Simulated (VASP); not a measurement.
# Ti3Al (P-6m2) in VASP: single point with PBEsol

Aim: the single point of Ti3Al with PBEsol.

Program: VASP 6.6.1. These are calculated values, not measurements. Logs are shortened: lines on timing, memory, paths and dates and some standing lists are left out, and cuts for length are marked.

## 1. The cell of the first run

It takes space group P-6m2 (No. 187, hexagonal). Conventional cell: a = 2.901 Å, b = 2.901 Å, c = 9.104 Å, α = 90.00°, β = 90.00°, γ = 120.00°. Within 3.7 Å of Ti (site symmetry -6m2) lie 12 Ti at 2.81 to 2.90 Å. Within 3.7 Å of Ti (site symmetry 3m) lie 9 Ti at 2.81 to 2.90 Å and 3 Al at 2.84 Å. Within 3.7 Å of Al (site symmetry -6m2) lie 6 Ti at 2.84 Å and 6 Al at 2.90 Å.

## 2. Single point, PBEsol

INCAR reads:

```
SYSTEM = Ti3Al
ALGO = Normal
EDIFF = 1E-6
ENCUT = 500
GGA = PS
GGA_COMPAT = .False.
ISIF = 2
ISMEAR = 1
LASPH = .True.
LCHARG = .False.
LREAL = .False.
LWAVE = .False.
NBANDS = 28
NELM = 120
PREC = Accurate
SIGMA = 0.05
```

KPOINTS reads:

```
k-points
0
Gamma
  8 8 3
  0 0 0
```

POSCAR reads:

```
Ti3Al
1.0
    2.9005873018      0.0000000000      0.0000000000
   -1.4502936509      2.5119822893      0.0000000000
    0.0000000000      0.0000000000      9.1040890452
Ti Al
3 1
Direct
    0.6666666667      0.3333333333      0.0000000000
    0.3333333333      0.6666666667      0.7521125167
    0.3333333333      0.6666666667      0.2478874833
    0.6666666667      0.3333333333      0.5000000000
```

Potentials or basis: VASP PAW PBE potentials, release 64 (Ti_sv, Al).

On the command line:

```bash
cat potpaw_PBE.64/Ti_sv/POTCAR potpaw_PBE.64/Al/POTCAR > POTCAR
mpirun -np 1 vasp_std > vasp.out
```

OUTCAR:

```text
SYSTEM = Ti3Al
   EDIFF = 1E-6
   ENCUT = 500
   GGA = PS
   ISIF = 2
   ISMEAR = 1
   LASPH = .True.
   LREAL = .False.
   NELM = 120
   PREC = Accurate

 ion  position               nearest neighbor table
   1  0.667  0.333  0.000-   2 2.81   3 2.81   2 2.81   3 2.81   2 2.81   3 2.81
   2  0.333  0.667  0.752-   1 2.81   1 2.81   1 2.81   4 2.84   4 2.84   4 2.84
   3  0.333  0.667  0.248-   1 2.81   1 2.81   1 2.81   4 2.84   4 2.84   4 2.84
   4  0.667  0.333  0.500-   2 2.84   3 2.84   2 2.84   3 2.84   2 2.84   3 2.84

  LATTYP: Found a hexagonal cell.
 ALAT       =     2.9005873018
 C/A-ratio  =     3.1387054062

  Lattice vectors:

 A1 = (   2.9005873018,   0.0000000000,   0.0000000000)
 A2 = (  -1.4502936509,   2.5119822893,   0.0000000000)
 A3 = (   0.0000000000,   0.0000000000,   9.1040890452)

Analysis of symmetry for initial positions (statically):
=====================================================================
 Subroutine PRICEL returns:
 Original cell was already a primitive cell.

 Routine SETGRP: Setting up the symmetry group for a
 hexagonal supercell.

 Subroutine GETGRP returns: Found 12 space group operations
 (whereof 12 operations were pure point group operations)
 out of a pool of 24 trial point group operations.

The static configuration has the point symmetry D_3h.

Analysis of symmetry for dynamics (positions and initial velocities):
=====================================================================
 Subroutine PRICEL returns:
 Original cell was already a primitive cell.

 Routine SETGRP: Setting up the symmetry group for a
 hexagonal supercell.

 Subroutine GETGRP returns: Found 12 space group operations
 (whereof 12 operations were pure point group operations)
 out of a pool of 24 trial point group operations.

The dynamic configuration has the point symmetry D_3h.

 Subroutine INISYM returns: Found 12 space group operations
 (whereof 12 operations are pure point group operations),
 and found     1 'primitive' translations

----------------------------------------------------------------------------------------

                                     Primitive cell

  volume of cell :      66.3344

  direct lattice vectors                    reciprocal lattice vectors
     2.900587302  0.000000000  0.000000000     0.344757767  0.199045989  0.000000000
    -1.450293651  2.511982289  0.000000000     0.000000000  0.398091979  0.000000000
     0.000000000  0.000000000  9.104089045     0.000000000  0.000000000  0.109840753

  length of vectors
     2.900587302  2.900587302  9.104089045     0.398091979  0.398091979  0.109840753

  position of ions in fractional coordinates (direct lattice)
     0.666666667  0.333333333  0.000000000
     0.333333333  0.666666667  0.752112517
     0.333333333  0.666666667  0.247887483
     0.666666667  0.333333333  0.500000000

  ion indices of the primitive-cell ions
   primitive index   ion index
                 1           1
                 2           2
                 3           3
                 4           4

----------------------------------------------------------------------------------------

 KPOINTS: k-points

Automatic generation of k-mesh.
 Grid dimensions read from file:
 generate k-points for:    8    8    3

 Generating k-lattice:

  Cartesian coordinates                     Fractional coordinates (reciprocal lattice)
     0.043094721  0.024880749  0.000000000     0.125000000  0.000000000  0.000000000
     0.000000000  0.049761497  0.000000000     0.000000000  0.125000000  0.000000000
     0.000000000  0.000000000  0.036613584     0.000000000  0.000000000  0.333333333

  Length of vectors
     0.049761497  0.049761497  0.036613584

  Shift w.r.t. Gamma in fractional coordinates (k-lattice)
     0.000000000  0.000000000  0.000000000

 Subroutine IBZKPT returns following result:
 ===========================================

 Found     20 irreducible k-points:

 Following reciprocal coordinates:
            Coordinates               Weight
  0.000000  0.000000  0.000000      1.000000
  0.125000  0.000000  0.000000      6.000000
  0.250000  0.000000  0.000000      6.000000
  0.375000  0.000000  0.000000      6.000000
  0.500000  0.000000  0.000000      3.000000
  0.125000  0.125000  0.000000      6.000000
[... 12 lines left out ...]
  0.250000  0.250000  0.333333     12.000000
  0.375000  0.250000  0.333333     12.000000
   k-points           NKPTS =     20   k-points in BZ     NKDIM =     20   number of bands    NBANDS=     28
   number of dos      NEDOS =    301   number of ions     NIONS =      4
   total plane-waves  NPLWV =  40320
   dimension x,y,z NGX =    24 NGY =   24 NGZ =   70
   dimension x,y,z NGXF=    48 NGYF=   48 NGZF=  140
   ions per type =               3   1
   NGX,Y,Z   is equivalent  to a cutoff of  13.76, 13.76, 12.78 a.u.
   NGXF,Y,Z  is equivalent  to a cutoff of  27.51, 27.51, 25.56 a.u.
 SYSTEM =  Ti3Al
   PREC   = accura    normal or accurate (medium, high low for compatibility)
   ISTART =      0    job   : 0-new  1-cont  2-samecut
   ICHARG =      2    charge: 1-file 2-atom 10-const
   ISPIN  =      1    spin polarized calculation?
   LNONCOLLINEAR =      F non collinear calculations
   LSORBIT =      F    spin-orbit coupling
   LASPH  =      T    aspherical Exc in radial PAW
   ENCUT  =  500.0 eV  36.75 Ry    6.06 a.u.   5.29  5.29 16.60*2*pi/ulx,y,z
   NELM   =    120;   NELMIN=  2; NELMDL= -5     # of ELM steps
   EDIFF  = 0.1E-05   stopping-criterion for ELM
   LREAL  =      F    real-space projection
   EDIFFG = 0.1E-04   stopping-criterion for IOM
   NSW    =      0    number of steps for IOM
   IBRION =     -1    ionic relax: 0-MD 1-quasi-New 2-CG
   NFREE  =      0    steps in history (QN), initial steepest desc. (CG)
   ISIF   =      2    stress and relaxation
   ISYM   =      2    0-nonsym 1-usesym 2-fastsym
   POTIM  = 0.5000    time-step for ionic-motion
   TEBEG  =    0.0;   TEEND  =   0.0 temperature during run
   PSTRESS=    0.0 pullay stress
   NELECT =      39.0000    total number of electrons
   NUPDOWN=      -1.0000    fix difference up-down
   EMIN   =  10.00;   EMAX   =-10.00  energy-range for DOS
   EFERMI =   0.00;   METHOD = LEGACY
   ISMEAR =     1;   SIGMA  =   0.05  broadening in eV -4-tet -1-fermi 0-gaus
   EFERMI_NEDOS =   21; number of points for ismear=-14 and -15
   IALGO  =     38    algorithm
   IMIX   =      4    mixing-type and parameters
     AMIX     =   0.40;   BMIX     =  1.00
     AMIX_MAG =   1.60;   BMIX_MAG =  1.00
  volume/ion in A,a.u.               =      16.58       111.91
  Fermi-wavevector in a.u.,A,eV,Ry     =   1.371461  2.591685 25.591258  1.880904
  Thomas-Fermi vector in A             =   2.497155
   LORBIT       =      0    0 simple, 1 ext, 2 COOP (PROOUT), +10 PAW based schemes
   GGA     = PS    functional components
   LHFCALC =     F    Hartree Fock is set to
   AEXX    =    0.0000 exact exchange contribution
   IVDW    =     0    specifies the selected vdW correction
   LEPSILON=     F    determine dielectric tensor
   LRPA    =     F    only Hartree local field effects (RPA)
 non-spin polarized calculation
 Methfessel and Paxton  Order N= 1 SIGMA  =   0.05
  energy-cutoff  :      500.00
  volume of cell :       66.33
 maximum number of plane-waves:      1699
 NGX is ok and might be reduce to    24

 number of electron      38.9999994 magnetization

 Free energy of the ion-electron system (eV)
  ---------------------------------------------------
  ext. energy  EPLUGINS =         0.00000000
  ---------------------------------------------------
  free energy    TOTEN  =       -29.61151853 eV

  energy without entropy =      -29.61011029  energy(sigma->0) =      -29.61104912

 E-fermi :   8.1813     XC(G=0): -11.4565

 val. band max:        8.1744609353   @ k =   0.2500   0.1250   0.3333
 cond. band min:       8.2030056377   @ k =   0.2500   0.2500   0.0000
 fundamental gap:      0.0285447024
 Fermi energy:         8.1813225604

 k-point     1 :       0.0000    0.0000    0.0000
  band No.  band energies     occupation
      1     -48.2138      2.00000
      2     -48.1605      2.00000
      3     -48.0808      2.00000
      4     -24.8898      2.00000
      5     -24.6073      2.00000
      6     -24.2644      2.00000
[... 20 lines left out ...]
     27      10.3663      0.00000
     28      11.0401      0.00000

 k-point     2 :       0.1250    0.0000    0.0000
  band No.  band energies     occupation
      1     -48.1972      2.00000
      2     -48.1482      2.00000
      3     -48.0728      2.00000
      4     -24.8610      2.00000
      5     -24.6095      2.00000
      6     -24.3194      2.00000
[... 20 lines left out ...]
     27      10.2455      0.00000
     28      10.9328      0.00000

 k-point     3 :       0.2500    0.0000    0.0000
  band No.  band energies     occupation
      1     -48.1554      2.00000
      2     -48.1183      2.00000
      3     -48.0548      2.00000
      4     -24.7936      2.00000
      5     -24.6494      2.00000
      6     -24.4770      2.00000
[... 20 lines left out ...]
     27      10.4988      0.00000
     28      11.0074      0.00000

 k-point     4 :       0.3750    0.0000    0.0000
  band No.  band energies     occupation
      1     -48.1094      2.00000
      2     -48.0882      2.00000
      3     -48.0406      2.00000
      4     -24.7756      2.00000
      5     -24.7640      2.00000
      6     -24.6235      2.00000
[... 20 lines left out ...]
     27      11.4538      0.00000
     28      11.5883      0.00000

 k-point     5 :       0.5000    0.0000    0.0000
  band No.  band energies     occupation
      1     -48.0875      2.00000
      2     -48.0756      2.00000
      3     -48.0375      2.00000
      4     -24.8278      2.00000
      5     -24.8134      2.00000
      6     -24.6914      2.00000
[... 20 lines left out ...]
     27      11.7186      0.00000
     28      11.8943      0.00000

 k-point     6 :       0.1250    0.1250    0.0000
  band No.  band energies     occupation
      1     -48.1680      2.00000
      2     -48.1271      2.00000
      3     -48.0598      2.00000
      4     -24.8119      2.00000
      5     -24.6278      2.00000
      6     -24.4248      2.00000
[... 339 lines left out ...]
      5     -24.6997      2.00000
      6     -24.5573      2.00000
[... 20 lines left out ...]
     27      11.2199      0.00000
     28      11.6058      0.00000

 k-point    18 :       0.3750    0.1250    0.3333
  band No.  band energies     occupation
      1     -48.0877      2.00000
      2     -48.0757      2.00000
      3     -48.0373      2.00000
      4     -24.7885      2.00000
      5     -24.7792      2.00000
      6     -24.6583      2.00000
[... 20 lines left out ...]
     27      11.4405      0.00000
     28      11.8146      0.00000

 k-point    19 :       0.2500    0.2500    0.3333
  band No.  band energies     occupation
      1     -48.0878      2.00000
      2     -48.0757      2.00000
      3     -48.0371      2.00000
      4     -24.7375      2.00000
      5     -24.7339      2.00000
      6     -24.6283      2.00000
[... 20 lines left out ...]
     27      11.5857      0.00000
     28      11.7349      0.00000

 k-point    20 :       0.3750    0.2500    0.3333
  band No.  band energies     occupation
      1     -48.0696      2.00000
      2     -48.0668      2.00000
      3     -48.0377      2.00000
      4     -24.7411      2.00000
      5     -24.7265      2.00000
      6     -24.6383      2.00000
[... 20 lines left out ...]
     27      11.4028      0.00000
     28      11.7590      0.00000

------------------------ aborting loop because EDIFF is reached ----------------------------------------

  FORCE on cell =-STRESS in cart. coord.  units (eV):
  Direction    XX          YY          ZZ          XY          YZ          ZX
  --------------------------------------------------------------------------------------
  -------------------------------------------------------------------------------------
  Total       -0.0840803     -0.0840803     -0.0705069      0.0000000      0.0000000     -0.0000000
  in kB       -2.0307939     -2.0307939     -1.7029551      0.0000000      0.0000000     -0.0000000
  external PRESSURE =      -1.9215143 kB  Pullay stress =       0.0000000 kB

 VOLUME and BASIS-vectors are now :
 -----------------------------------------------------------------------------
  energy-cutoff  :      500.00
  volume of cell :       66.33
      direct lattice vectors                 reciprocal lattice vectors
     2.900587302  0.000000000  0.000000000     0.344757767  0.199045989  0.000000000
    -1.450293651  2.511982289  0.000000000     0.000000000  0.398091979  0.000000000
     0.000000000  0.000000000  9.104089045     0.000000000  0.000000000  0.109840753

 POSITION                                       TOTAL-FORCE (eV/Angst)
 -----------------------------------------------------------------------------------
      1.45029      0.83733      0.00000        -0.000000      0.000000      0.000000
     -0.00000      1.67465      6.84730         0.000000     -0.000000      0.009936
     -0.00000      1.67465      2.25679         0.000000     -0.000000     -0.009936
      1.45029      0.83733      4.55204        -0.000000      0.000000      0.000000
 -----------------------------------------------------------------------------------
    total drift:                                0.000000     -0.000000      0.000000

  FREE ENERGIE OF THE ION-ELECTRON SYSTEM (eV)
  ---------------------------------------------------
  free  energy   TOTEN  =       -29.6115185341 eV

  energy  without entropy=      -29.6101102861  energy(sigma->0) =      -29.61104912
```

It took 36 s on 1 thread of Intel Xeon (Emerald Rapids), shared host; peak memory 0.2 GiB.

Results:

```
Free energy            : -29.6115 eV
Pressure               : -0.2 GPa
Largest force          : 0.010 eV/Å
Band gap on the k mesh : zero (an odd number of electrons rules out a gap without spin polarisation)
```

Forces in eV/Å, atoms in the order of the input:
```
Ti   0.000  0.000  0.000
Ti   0.000  0.000  0.010
Ti   0.000  0.000 -0.010
Al   0.000  0.000  0.000
```

Levels at points of the mesh, in eV from the Fermi level:
```tsv
k point	band 18	band 19	band 20	band 21	band 22	band 23
(0.00, 0.00, 0.00)	0.64	0.86	0.88	0.88	0.96	0.96
(0.50, 0.00, 0.00)	-1.22	-0.61	-0.33	0.91	1.09	1.24
```

Caveat: the PAW data sets were made with another functional, which shifts forces and pressure a little.

The gap in the log of VASP goes by the Fermi energy; the results here count the filled bands.